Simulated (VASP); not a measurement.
# Ca (Fm-3m) in VASP: a series of runs

Runs on Ca. Level: LDA. Tasks: single point.

Program: VASP 6.6.1. These are calculated values, not measurements. Logs are shortened: lines on timing, memory, paths and dates and some standing lists are left out, and cuts for length are marked.

## (1) The cell of the first run

The structure is cubic, space group Fm-3m (No. 225). The conventional cell has a = 5.338 Å, b = 5.338 Å, c = 5.338 Å, α = 90.00°, β = 90.00°, γ = 90.00°. Within 5.0 Å of Ca (site symmetry m-3m) lie 12 Ca at 3.77 Å.

## (2) Single point, LDA (38.03 Å³/atom)

The input, INCAR:

```
  PREC = Accurate
  ENCUT = 500
  EDIFF = 1E-6
  ISMEAR = 0
  SIGMA = 0.05
  LREAL = False
  LASPH = True
  NELM = 120
  ALGO = Normal
  ISIF = 2
  LWAVE = False
  LCHARG = False
  NBANDS = 11
  GGA_COMPAT = False
```

The input, KPOINTS:

```
regular mesh
0
Gamma
  14 14 14
```

The input, POSCAR:

```
Ca
1.0
    0.0000000000      2.6690966483      2.6690966483
    2.6690966483      0.0000000000      2.6690966483
    2.6690966483      2.6690966483      0.0000000000
Ca
1
Direct
    0.0000000000      0.0000000000      0.0000000000
```

Potentials or basis: VASP PAW LDA potentials, release 64 (Ca_sv).

Run with:

```
> cat potpaw_LDA.64/Ca_sv/POTCAR > POTCAR
> mpirun -np 1 vasp_std > vasp.out
```

OUTCAR:

```text
PREC = Accurate
   ENCUT = 500
   EDIFF = 1E-6
   ISMEAR = 0
   LREAL = False
   LASPH = True
   NELM = 120
   ISIF = 2

 ion  position               nearest neighbor table
   1  0.000  0.000  0.000-

  LATTYP: Found a face centered cubic cell.
 ALAT       =     5.3381932966

  Lattice vectors:

 A1 = (   0.0000000000,   2.6690966483,   2.6690966483)
 A2 = (   2.6690966483,   0.0000000000,   2.6690966483)
 A3 = (   2.6690966483,   2.6690966483,   0.0000000000)

Analysis of symmetry for initial positions (statically):
=====================================================================
 Subroutine PRICEL returns:
 Original cell was already a primitive cell.

 Routine SETGRP: Setting up the symmetry group for a
 face centered cubic supercell.

 Subroutine GETGRP returns: Found 48 space group operations
 (whereof 48 operations were pure point group operations)
 out of a pool of 48 trial point group operations.

The static configuration has the point symmetry O_h .

Analysis of symmetry for dynamics (positions and initial velocities):
=====================================================================
 Subroutine PRICEL returns:
 Original cell was already a primitive cell.

 Routine SETGRP: Setting up the symmetry group for a
 face centered cubic supercell.

 Subroutine GETGRP returns: Found 48 space group operations
 (whereof 48 operations were pure point group operations)
 out of a pool of 48 trial point group operations.

The dynamic configuration has the point symmetry O_h .

 Subroutine INISYM returns: Found 48 space group operations
 (whereof 48 operations are pure point group operations),
 and found     1 'primitive' translations

----------------------------------------------------------------------------------------

                                     Primitive cell

  volume of cell :      38.0297

  direct lattice vectors                    reciprocal lattice vectors
     0.000000000  2.669096648  2.669096648    -0.187329297  0.187329297  0.187329297
     2.669096648  0.000000000  2.669096648     0.187329297 -0.187329297  0.187329297
     2.669096648  2.669096648  0.000000000     0.187329297  0.187329297 -0.187329297

  length of vectors
     3.774672679  3.774672679  3.774672679     0.324463861  0.324463861  0.324463861

  position of ions in fractional coordinates (direct lattice)
     0.000000000  0.000000000  0.000000000

  ion indices of the primitive-cell ions
   primitive index   ion index
[... 73 lines left out ...]
   EDIFF  = 0.1E-05   stopping-criterion for ELM
   LREAL  =      F    real-space projection
   EDIFFG = 0.1E-04   stopping-criterion for IOM
   NSW    =      0    number of steps for IOM
   IBRION =     -1    ionic relax: 0-MD 1-quasi-New 2-CG
   NFREE  =      0    steps in history (QN), initial steepest desc. (CG)
   ISIF   =      2    stress and relaxation
   ISYM   =      2    0-nonsym 1-usesym 2-fastsym
   POTIM  = 0.5000    time-step for ionic-motion
   TEBEG  =    0.0;   TEEND  =   0.0 temperature during run
   PSTRESS=    0.0 pullay stress
   NELECT =      10.0000    total number of electrons
   NUPDOWN=      -1.0000    fix difference up-down
   EMIN   =  10.00;   EMAX   =-10.00  energy-range for DOS
   EFERMI =   0.00;   METHOD = LEGACY
   ISMEAR =     0;   SIGMA  =   0.05  broadening in eV -4-tet -1-fermi 0-gaus
   EFERMI_NEDOS =   21; number of points for ismear=-14 and -15
   IALGO  =     38    algorithm
   IMIX   =      4    mixing-type and parameters
     AMIX     =   0.40;   BMIX     =  1.00
     AMIX_MAG =   1.60;   BMIX_MAG =  1.00
  volume/ion in A,a.u.               =      38.03       256.64
  Fermi-wavevector in a.u.,A,eV,Ry     =   1.048819  1.981980 14.966697  1.100021
  Thomas-Fermi vector in A             =   2.183756
   LORBIT       =      0    0 simple, 1 ext, 2 COOP (PROOUT), +10 PAW based schemes
   GGA     = CA    functional components
   LHFCALC =     F    Hartree Fock is set to
   AEXX    =    0.0000 exact exchange contribution
   IVDW    =     0    specifies the selected vdW correction
   LEPSILON=     F    determine dielectric tensor
   LRPA    =     F    only Hartree local field effects (RPA)
 non-spin polarized calculation
 Gauss-broadening in eV      SIGMA  =   0.05
  energy-cutoff  :      500.00
  volume of cell :       38.03
 maximum number of plane-waves:       982
   NGX = 13   NGY = 13   NGZ = 13

 number of electron      10.0000003 magnetization

 Free energy of the ion-electron system (eV)
  ---------------------------------------------------
  ext. energy  EPLUGINS =         0.00000000
  ---------------------------------------------------
  free energy    TOTEN  =        -2.20621039 eV

  energy without entropy =       -2.20398644  energy(sigma->0) =       -2.20509842

 E-fermi :   2.2203     XC(G=0):  -8.3073

 val. band max:        2.2161649077   @ k =  -0.3571   0.3571   0.0714
 cond. band min:       2.2405106207   @ k =   0.5000   0.0714   0.0000
 fundamental gap:      0.0243457129
 Fermi energy:         2.2202884148

 k-point     1 :       0.0000    0.0000    0.0000
  band No.  band energies     occupation
      1     -39.1211      2.00000
      2     -20.3112      2.00000
      3     -20.3112      2.00000
      4     -20.3112      2.00000
      5      -1.9937      2.00000
      6       4.5548      0.00000
      7       4.5548      0.00000
      8       4.5548      0.00000
      9       5.7613      0.00000
     10       5.7613      0.00000
     11      11.8701      0.00000
[... 309 lines left out ...]
 k-point    24 :       0.2857    0.1429    0.0000
  band No.  band energies     occupation
      1     -39.1070      2.00000
      2     -20.4164      2.00000
      3     -20.3399      2.00000
      4     -20.3376      2.00000
      5      -0.6742      2.00000
      6       3.5318      0.00000
      7       4.5356      0.00000
      8       4.9195      0.00000
      9       5.4058      0.00000
     10       6.1030      0.00000
     11      10.6368      0.00000

 [... further k-points ...]
[... 5 lines left out ...]
  --------------------------------------------------------------------------------------
  -------------------------------------------------------------------------------------
  Total       -0.0078056     -0.0078056     -0.0078056      0.0000000      0.0000000      0.0000000
  in kB       -0.3288486     -0.3288486     -0.3288486      0.0000000      0.0000000      0.0000000
  external PRESSURE =      -0.3288486 kB  Pullay stress =       0.0000000 kB

 VOLUME and BASIS-vectors are now :
 -----------------------------------------------------------------------------
  energy-cutoff  :      500.00
  volume of cell :       38.03
      direct lattice vectors                 reciprocal lattice vectors
     0.000000000  2.669096648  2.669096648    -0.187329297  0.187329297  0.187329297
     2.669096648  0.000000000  2.669096648     0.187329297 -0.187329297  0.187329297
     2.669096648  2.669096648  0.000000000     0.187329297  0.187329297 -0.187329297

 POSITION                                       TOTAL-FORCE (eV/Angst)
 -----------------------------------------------------------------------------------
      0.00000      0.00000      0.00000        -0.000000      0.000000     -0.000000
 -----------------------------------------------------------------------------------
    total drift:                               -0.000000     -0.000000     -0.000000

  FREE ENERGIE OF THE ION-ELECTRON SYSTEM (eV)
  ---------------------------------------------------
  free  energy   TOTEN  =        -2.2062103900 eV

  energy  without entropy=       -2.2039864424  energy(sigma->0) =       -2.20509842
```

stdout:

```text
POSCAR found type information on POSCAR Ca
 POSCAR found :  1 types and       1 ions
 scaLAPACK will be used
 LDA part: xc-table for (Slater(with rela. corr.)+CA(PZ))
 , standard interpolation
 POSCAR, INCAR and KPOINTS ok, starting setup
 FFT: planning ... GRIDC
 FFT: planning ... GRID_SOFT
 FFT: planning ... GRID
 WAVECAR not read
 entering main loop
```

Wall time 36 s (1 thread of Intel Xeon 8481C, shared host); peak memory 0.17 GiB.

What came out:

- Free energy: -2.2062 eV
- Pressure: 0.0 GPa
- Band gap on the k mesh: zero (bands 5 and 6 overlap by 0.10 eV)

Levels at points of the mesh, in eV from the Fermi level:
```csv
k point,band 2,band 3,band 4,band 5,band 6,band 7,band 8,band 9
"(0.00, 0.00, 0.00)",-22.53,-22.53,-22.53,-4.21,2.33,2.33,2.33,3.54
"(0.50, 0.00, 0.00)",-22.74,-22.56,-22.56,-1.10,-0.02,2.21,2.21,4.32
"(0.50, 0.50, 0.00)",-22.73,-22.61,-22.61,-0.61,0.42,1.20,4.32,4.53
```

## (3) Single point, LDA

The input, INCAR:

```
SYSTEM = Ca
PREC     = Accurate       ! precision mode
ENCUT    = 500            ! plane-wave cutoff, eV
EDIFF    = 1E-6           ! SCF threshold, eV
ISMEAR   = 0              ! smearing method
SIGMA    = 0.05           ! smearing width, eV
LREAL    = .False.        ! projectors in reciprocal space
LASPH    = .True.         ! aspherical terms in the spheres
NELM     = 120            ! most SCF steps
ALGO     = Normal         ! electronic algorithm
ISIF     = 2              ! what is computed and relaxed
LWAVE    = .False.        ! write WAVECAR
LCHARG   = .False.        ! write CHGCAR
NBANDS   = 11             ! bands
GGA_COMPAT= .False.
```

The input, KPOINTS:

```
Automatic mesh
0
Gamma
  14 14 14
  0 0 0
```

POSCAR is that of step 2.

Potentials or basis: VASP PAW LDA potentials, release 64 (Ca_sv).

Run with:

```
> cat potpaw_LDA.64/Ca_sv/POTCAR > POTCAR
> mpirun -np 1 vasp_std > vasp.out
```

OUTCAR:

```text
SYSTEM = Ca
   PREC = Accurate
   ENCUT = 500
   EDIFF = 1E-6
   ISMEAR = 0
   LREAL = .False.
   LASPH = .True.
   NELM = 120
   ISIF = 2

 ion  position               nearest neighbor table
   1  0.000  0.000  0.000-

  LATTYP: Found a face centered cubic cell.
 ALAT       =     5.3381932966

  Lattice vectors:

 A1 = (   0.0000000000,   2.6690966483,   2.6690966483)
 A2 = (   2.6690966483,   0.0000000000,   2.6690966483)
 A3 = (   2.6690966483,   2.6690966483,   0.0000000000)
[... 513 lines left out ...]
     10       6.1030      0.00000
     11      10.6368      0.00000

 [... further k-points ...]

------------------------ aborting loop because EDIFF is reached ----------------------------------------

  FORCE on cell =-STRESS in cart. coord.  units (eV):
  Direction    XX          YY          ZZ          XY          YZ          ZX
  --------------------------------------------------------------------------------------
  -------------------------------------------------------------------------------------
  Total       -0.0078056     -0.0078056     -0.0078056      0.0000000     -0.0000000      0.0000000
  in kB       -0.3288484     -0.3288484     -0.3288484      0.0000000     -0.0000000      0.0000000
  external PRESSURE =      -0.3288484 kB  Pullay stress =       0.0000000 kB

 VOLUME and BASIS-vectors are now :
 -----------------------------------------------------------------------------
  energy-cutoff  :      500.00
  volume of cell :       38.03
      direct lattice vectors                 reciprocal lattice vectors
     0.000000000  2.669096648  2.669096648    -0.187329297  0.187329297  0.187329297
     2.669096648  0.000000000  2.669096648     0.187329297 -0.187329297  0.187329297
     2.669096648  2.669096648  0.000000000     0.187329297  0.187329297 -0.187329297

 POSITION                                       TOTAL-FORCE (eV/Angst)
 -----------------------------------------------------------------------------------
      0.00000      0.00000      0.00000         0.000000      0.000000      0.000000
 -----------------------------------------------------------------------------------
    total drift:                               -0.000000     -0.000000     -0.000000

  FREE ENERGIE OF THE ION-ELECTRON SYSTEM (eV)
  ---------------------------------------------------
  free  energy   TOTEN  =        -2.2062103899 eV

  energy  without entropy=       -2.2039864423  energy(sigma->0) =       -2.20509842
```

OSZICAR:

```text
N       E                     dE             d eps       ncg     rms          rms(c)
DAV:   1     0.655420441890E+02    0.65542E+02   -0.49460E+03  2288   0.806E+02
DAV:   2    -0.750586281467E+00   -0.66293E+02   -0.65685E+02  2534   0.210E+02
DAV:   3    -0.216619896772E+01   -0.14156E+01   -0.14000E+01  3292   0.302E+01
DAV:   4    -0.222713117390E+01   -0.60932E-01   -0.60749E-01  2959   0.490E+00
DAV:   5    -0.222845767367E+01   -0.13265E-02   -0.13264E-02  3205   0.605E-01    0.222E+00
DAV:   6    -0.221216252174E+01    0.16295E-01   -0.14447E-02  2844   0.128E+00    0.134E+00
DAV:   7    -0.220669065833E+01    0.54719E-02   -0.18622E-02  2855   0.156E+00    0.103E-01
DAV:   8    -0.220621009665E+01    0.48056E-03   -0.21066E-03  2720   0.432E-01    0.220E-02
DAV:   9    -0.220620998831E+01    0.10834E-06   -0.65675E-05  2814   0.754E-02    0.962E-03
DAV:  10    -0.220621038994E+01   -0.40163E-06   -0.59358E-06  3409   0.154E-02
   1 F= -.22062104E+01 E0= -.22050984E+01  d E =-.222395E-02
```

Run time: 30 s. Hardware: 1 thread of AMD EPYC (Zen 3), shared host; peak memory 0.14 GiB.

Results:

| Property | Result |
| --- | --- |
| Free energy | -2.2062 eV |
| Pressure | 0.0 GPa |
| Band gap on the k mesh | zero (bands 5 and 6 overlap by 0.10 eV) |

Levels at points of the mesh, in eV from the Fermi level:
| k point | band 3 | band 4 | band 5 | band 6 | band 7 | band 8 |
| --- | --- | --- | --- | --- | --- | --- |
| (0.00, 0.00, 0.00) | -22.53 | -22.53 | -4.21 | 2.33 | 2.33 | 2.33 |
| (0.50, 0.00, 0.00) | -22.56 | -22.56 | -1.10 | -0.02 | 2.21 | 2.21 |
| (0.50, 0.50, 0.00) | -22.61 | -22.61 | -0.61 | 0.42 | 1.20 | 4.32 |

The gap in the log of VASP goes by the Fermi energy; the results here count the filled bands.